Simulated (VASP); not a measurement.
# BN in VASP: a series of runs

Runs on BN. Level: PBE+D3(BJ). Tasks: single point.

Program: VASP 6.6.1. These are calculated values, not measurements. Logs are shortened: lines on timing, memory, paths and dates and some standing lists are left out, and cuts for length are marked.

### Step 1. The cell of the first run

The cell holds a slab with vacuum, 2 atoms: a = 2.509 Å, b = 2.509 Å, c = 17.500 Å, α = 90.00°, β = 90.00°, γ = 120.00°.

### Step 2. Single point, PBE+D3(BJ)

The input, INCAR:

```
ALGO = Normal
DIPOL = 0.5 0.5 0.257
EDIFF = 1E-6
ENCUT = 520
GGA = PE
GGA_COMPAT = F
IDIPOL = 3
ISIF = 2
ISMEAR = 0
IVDW = 12
LASPH = T
LCHARG = F
LDIPOL = T
LREAL = F
LWAVE = F
NBANDS = 11
NELM = 120
NELMDL = -8
PREC = Accurate
SIGMA = 0.05
```

The input, KPOINTS:

```
k-points
0
Gamma
  12 12 1
```

The input, POSCAR:

```
BN
1.0
    2.5088397685      0.0000000000      0.0000000000
   -1.2544198843      2.1727189736      0.0000000000
    0.0000000000      0.0000000000     17.5000000000
B N
1 1
Direct
    0.3333333333      0.6666666667      0.2571428571
    0.6666666667      0.3333333333      0.2571428571
```

Potentials or basis: VASP PAW PBE potentials, release 64 (B, N).

The run is started by

```bash
$ cat potpaw_PBE.64/B/POTCAR potpaw_PBE.64/N/POTCAR > POTCAR
$ mpirun -np 1 vasp_std > vasp.out
```

OUTCAR:

```text
EDIFF = 1E-6
   ENCUT = 520
   GGA = PE
   ISIF = 2
   ISMEAR = 0
   IVDW = 12
   LASPH = T
   LREAL = F
   NELM = 120
   NELMDL = -8
   PREC = Accurate
 IVDW          = 12

 ion  position               nearest neighbor table
   1  0.333  0.667  0.257-   2 1.45   2 1.45   2 1.45
   2  0.667  0.333  0.257-   1 1.45   1 1.45   1 1.45

  LATTYP: Found a hexagonal cell.
 ALAT       =     2.5088397685
 C/A-ratio  =     6.9753358583

  Lattice vectors:

 A1 = (   2.5088397685,   0.0000000000,   0.0000000000)
 A2 = (  -1.2544198843,   2.1727189736,   0.0000000000)
 A3 = (   0.0000000000,   0.0000000000,  17.5000000000)

Analysis of symmetry for initial positions (statically):
=====================================================================
 Subroutine PRICEL returns:
 Original cell was already a primitive cell.

 Routine SETGRP: Setting up the symmetry group for a
 hexagonal supercell.

 Subroutine GETGRP returns: Found 12 space group operations
 (whereof  6 operations were pure point group operations)
 out of a pool of 24 trial point group operations.

The static configuration has the point symmetry C_3v.
 The point group associated with its full space group is D_3h.

Analysis of symmetry for dynamics (positions and initial velocities):
=====================================================================
 Subroutine PRICEL returns:
 Original cell was already a primitive cell.

 Routine SETGRP: Setting up the symmetry group for a
 hexagonal supercell.

 Subroutine GETGRP returns: Found 12 space group operations
 (whereof  6 operations were pure point group operations)
 out of a pool of 24 trial point group operations.

The dynamic configuration has the point symmetry C_3v.
 The point group associated with its full space group is D_3h.

 Subroutine INISYM returns: Found 12 space group operations
 (whereof  6 operations are pure point group operations),
 and found     1 'primitive' translations

----------------------------------------------------------------------------------------

                                     Primitive cell

  volume of cell :      95.3926

  direct lattice vectors                    reciprocal lattice vectors
     2.508839769  0.000000000  0.000000000     0.398590620  0.230126402  0.000000000
    -1.254419884  2.172718974  0.000000000     0.000000000  0.460252804  0.000000000
     0.000000000  0.000000000 17.500000000     0.000000000  0.000000000  0.057142857

  length of vectors
     2.508839769  2.508839769 17.500000000     0.460252804  0.460252804  0.057142857

  position of ions in fractional coordinates (direct lattice)
     0.333333333  0.666666667  0.257142857
     0.666666667  0.333333333  0.257142857

  ion indices of the primitive-cell ions
   primitive index   ion index
                 1           1
                 2           2

----------------------------------------------------------------------------------------

 KPOINTS: k-points

Automatic generation of k-mesh.
 Grid dimensions read from file:
 generate k-points for:   12   12    1

 Generating k-lattice:

  Cartesian coordinates                     Fractional coordinates (reciprocal lattice)
     0.033215885  0.019177200  0.000000000     0.083333333 -0.000000000  0.000000000
     0.000000000  0.038354400  0.000000000     0.000000000  0.083333333  0.000000000
     0.000000000  0.000000000  0.057142857     0.000000000  0.000000000  1.000000000

  Length of vectors
     0.038354400  0.038354400  0.057142857

  Shift w.r.t. Gamma in fractional coordinates (k-lattice)
     0.000000000  0.000000000  0.000000000

 Subroutine IBZKPT returns following result:
 ===========================================

 Found     19 irreducible k-points:

 Following reciprocal coordinates:
            Coordinates               Weight
  0.000000  0.000000  0.000000      1.000000
  0.083333  0.000000  0.000000      6.000000
  0.166667 -0.000000  0.000000      6.000000
  0.250000 -0.000000  0.000000      6.000000
  0.333333 -0.000000  0.000000      6.000000
  0.416667 -0.000000  0.000000      6.000000
[... 11 lines left out ...]
  0.333333  0.250000  0.000000     12.000000
  0.333333  0.333333  0.000000      2.000000
   k-points           NKPTS =     19   k-points in BZ     NKDIM =     19   number of bands    NBANDS=     11
   number of dos      NEDOS =    301   number of ions     NIONS =      2
   total plane-waves  NPLWV =  56000
   dimension x,y,z NGX =    20 NGY =   20 NGZ =  140
   dimension x,y,z NGXF=    40 NGYF=   40 NGZF=  280
   ions per type =               1   1
   NGX,Y,Z   is equivalent  to a cutoff of  13.25, 13.25, 13.30 a.u.
   NGXF,Y,Z  is equivalent  to a cutoff of  26.51, 26.51, 26.60 a.u.
 SYSTEM =  unknown system
   PREC   = accura    normal or accurate (medium, high low for compatibility)
   ISTART =      0    job   : 0-new  1-cont  2-samecut
   ICHARG =      2    charge: 1-file 2-atom 10-const
   ISPIN  =      1    spin polarized calculation?
   LNONCOLLINEAR =      F non collinear calculations
   LSORBIT =      F    spin-orbit coupling
   LASPH  =      T    aspherical Exc in radial PAW
   ENCUT  =  520.0 eV  38.22 Ry    6.18 a.u.   4.66  4.66 32.54*2*pi/ulx,y,z
   NELM   =    120;   NELMIN=  2; NELMDL= -8     # of ELM steps
   EDIFF  = 0.1E-05   stopping-criterion for ELM
   LREAL  =      F    real-space projection
   EDIFFG = 0.1E-04   stopping-criterion for IOM
   NSW    =      0    number of steps for IOM
   IBRION =     -1    ionic relax: 0-MD 1-quasi-New 2-CG
   NFREE  =      0    steps in history (QN), initial steepest desc. (CG)
   ISIF   =      2    stress and relaxation
   ISYM   =      2    0-nonsym 1-usesym 2-fastsym
   POTIM  = 0.5000    time-step for ionic-motion
   TEBEG  =    0.0;   TEEND  =   0.0 temperature during run
   PSTRESS=    0.0 pullay stress
   NELECT =       8.0000    total number of electrons
   NUPDOWN=      -1.0000    fix difference up-down
   EMIN   =  10.00;   EMAX   =-10.00  energy-range for DOS
   EFERMI =   0.00;   METHOD = LEGACY
   ISMEAR =     0;   SIGMA  =   0.05  broadening in eV -4-tet -1-fermi 0-gaus
   EFERMI_NEDOS =   21; number of points for ismear=-14 and -15
   IALGO  =     38    algorithm
   IMIX   =      4    mixing-type and parameters
     AMIX     =   0.40;   BMIX     =  1.00
     AMIX_MAG =   1.60;   BMIX_MAG =  1.00
  volume/ion in A,a.u.               =      47.70       321.87
  Fermi-wavevector in a.u.,A,eV,Ry     =   0.716583  1.354146  6.986477  0.513492
  Thomas-Fermi vector in A             =   1.805042
   LORBIT       =      0    0 simple, 1 ext, 2 COOP (PROOUT), +10 PAW based schemes
   GGA     = PE    functional components
   LHFCALC =     F    Hartree Fock is set to
   AEXX    =    0.0000 exact exchange contribution
   IVDW    =    12    specifies the selected vdW correction
   LEPSILON=     F    determine dielectric tensor
   LRPA    =     F    only Hartree local field effects (RPA)
 non-spin polarized calculation
 Gauss-broadening in eV      SIGMA  =   0.05
  energy-cutoff  :      520.00
  volume of cell :       95.39
 maximum number of plane-waves:      2588
 NGX is ok and might be reduce to    20
   NGX =  9   NGY =  9   NGZ = 65

 dipolmoment           0.000000      0.000000      0.000203 electrons x Angstroem

 number of electron       8.0000000 magnetization

 dipolmoment           0.000000      0.000000     -0.000001 electrons x Angstroem

 Free energy of the ion-electron system (eV)
  ---------------------------------------------------
  ext. energy  EPLUGINS =         0.00000000
  ---------------------------------------------------
  free energy    TOTEN  =       -17.60032437 eV

  energy without entropy =      -17.60032437  energy(sigma->0) =      -17.60032437

 E-fermi :  -4.0038     XC(G=0):  -2.4009

 val. band max:       -4.2781991022   @ k =   0.3333   0.3333   0.0000
 cond. band min:       0.3941984678   @ k =   0.3333   0.3333   0.0000
 fundamental gap:      4.6723975700
 Fermi energy:        -4.0038206395

 k-point     1 :       0.0000    0.0000    0.0000
  band No.  band energies     occupation
      1     -21.9154      2.00000
      2      -9.4981      2.00000
      3      -5.6260      2.00000
      4      -5.6260      2.00000
      5       0.4077      0.00000
      6       1.3501      0.00000
      7       1.7790      0.00000
      8       3.0466      0.00000
      9       3.5146      0.00000
     10       5.6869      0.00000
     11       6.2774      0.00000

 k-point     2 :       0.0833    0.0000    0.0000
  band No.  band energies     occupation
      1     -21.7823      2.00000
      2      -9.3194      2.00000
      3      -6.1841      2.00000
      4      -5.8829      2.00000
      5       0.6370      0.00000
      6       1.5604      0.00000
      7       2.0014      0.00000
      8       3.2527      0.00000
      9       3.7404      0.00000
     10       5.8377      0.00000
     11       6.4861      0.00000

 k-point     3 :       0.1667   -0.0000    0.0000
  band No.  band energies     occupation
      1     -21.3906      2.00000
      2      -8.7916      2.00000
      3      -7.5908      2.00000
      4      -6.5084      2.00000
      5       1.2983      0.00000
      6       2.1795      0.00000
      7       2.6642      0.00000
      8       3.8478      0.00000
      9       4.3925      0.00000
     10       6.0715      0.00000
     11       6.7052      0.00000
[... 197 lines left out ...]
 k-point    18 :       0.3333    0.2500    0.0000
  band No.  band energies     occupation
      1     -18.4618      2.00000
      2     -12.3762      2.00000
      3     -10.7538      2.00000
      4      -4.5984      2.00000
      5       0.6184      0.00000
      6       7.9882      0.00000
      7       8.2676      0.00000
      8       9.5002      0.00000
      9       9.9670      0.00000
     10      10.0004      0.00000
     11      10.8518      0.00000

 k-point    19 :       0.3333    0.3333    0.0000
  band No.  band energies     occupation
      1     -18.2695      2.00000
      2     -12.1582      2.00000
      3     -11.4380      2.00000
      4      -4.2782      2.00000
      5       0.3942      0.00000
      6       8.0772      0.00000
      7       9.0324      0.00000
      8      10.3188      0.00000
      9      10.8498      0.00000
     10      11.6557      0.00000
     11      12.3829      0.00000

------------------------ aborting loop because EDIFF is reached ----------------------------------------

 vacuum level on the upper side and lower side of the slab       (xc-potential included)        -0.106        -0.109

 Edisp (eV)   -0.15428

 E8    (eV) :    -0.0495

  FORCE on cell =-STRESS in cart. coord.  units (eV):
  Direction    XX          YY          ZZ          XY          YZ          ZX
  --------------------------------------------------------------------------------------
  -------------------------------------------------------------------------------------
  Total       0.01709     0.01709    -0.01905    -0.00000     0.00000    -0.00000
  in kB       0.28701     0.28701    -0.32000    -0.00000     0.00000    -0.00000
  external pressure =        0.08 kB  Pullay stress =        0.00 kB

 VOLUME and BASIS-vectors are now :
 -----------------------------------------------------------------------------
  energy-cutoff  :      520.00
  volume of cell :       95.39
      direct lattice vectors                 reciprocal lattice vectors
     2.508839769  0.000000000  0.000000000     0.398590620  0.230126402  0.000000000
    -1.254419884  2.172718974  0.000000000     0.000000000  0.460252804  0.000000000
     0.000000000  0.000000000 17.500000000     0.000000000  0.000000000  0.057142857

 POSITION                                       TOTAL-FORCE (eV/Angst)
 -----------------------------------------------------------------------------------
     -0.00000      1.44848      4.50000        -0.000000      0.000000      0.000000
      1.25442      0.72424      4.50000         0.000000     -0.000000      0.000000
 -----------------------------------------------------------------------------------
    total drift:                               -0.000000      0.000000     -0.000010

  FREE ENERGIE OF THE ION-ELECTRON SYSTEM (eV)
  ---------------------------------------------------
  free  energy   TOTEN  =       -17.7546064025 eV

  energy  without entropy=      -17.7546064025  energy(sigma->0) =      -17.75460640

 vacuum level on the upper side and lower side of the slab         1.447         1.445
```

It took 32 s on 1 thread of Intel Xeon Platinum 8259CL at 2.50GHz (Skylake/Cascade Lake), shared host; peak memory 0.23 GiB.

What came out:

| Property | Result |
| --- | --- |
| Free energy | -17.7546 eV |
| Band gap on the k mesh | 4.67 eV, direct |
| Dispersion energy per atom | -0.077 eV |

### Step 3. Single point, PBE+D3(BJ)

The input, INCAR:

```
SYSTEM = BN
  PREC = Accurate
  ENCUT = 520
  EDIFF = 1E-6
  ISMEAR = 1
  SIGMA = 0.05
  LREAL = .False.
  LASPH = .True.
  NELM = 120
  ALGO = Normal
  ISIF = 2
  LWAVE = .False.
  LCHARG = .False.
  LDIPOL = .True.
  IDIPOL = 3
  DIPOL = 0.5 0.5 0.257
  GGA = PE
  IVDW = 12
  NBANDS = 11
  GGA_COMPAT = .False.
  NELMDL = -8
```

The input, KPOINTS:

```
regular mesh
0
Gamma
  12 12 1
  0 0 0
```

POSCAR is that of step 2.

Potentials or basis: VASP PAW PBE potentials, release 64 (B, N).

The run is started by

```bash
$ cat potpaw_PBE.64/B/POTCAR potpaw_PBE.64/N/POTCAR > POTCAR
$ mpirun -np 1 vasp_std > vasp.out
```

Run time: 36 s. Hardware: 1 thread of Intel Xeon Platinum 8259CL at 2.50GHz (Skylake/Cascade Lake), shared host; peak memory 0.22 GiB.

Results (log left out):

```yaml
Free_energy: -17.7546 eV
Band_gap_on_the_k_mesh: 4.67 eV, direct
Dispersion_energy_per_atom: -0.077 eV
```

Levels at points of the mesh, in eV from the valence-band top:
| k point | band 1 | band 2 | band 3 | band 4 | band 5 | band 6 | band 7 | band 8 |
| --- | --- | --- | --- | --- | --- | --- | --- | --- |
| (0.00, 0.00, 0.00) | -17.64 | -5.22 | -1.35 | -1.35 | 4.69 | 5.63 | 6.06 | 7.32 |
| (0.50, 0.00, 0.00) | -14.57 | -8.87 | -4.13 | -0.90 | 4.79 | 9.70 | 12.46 | 12.89 |
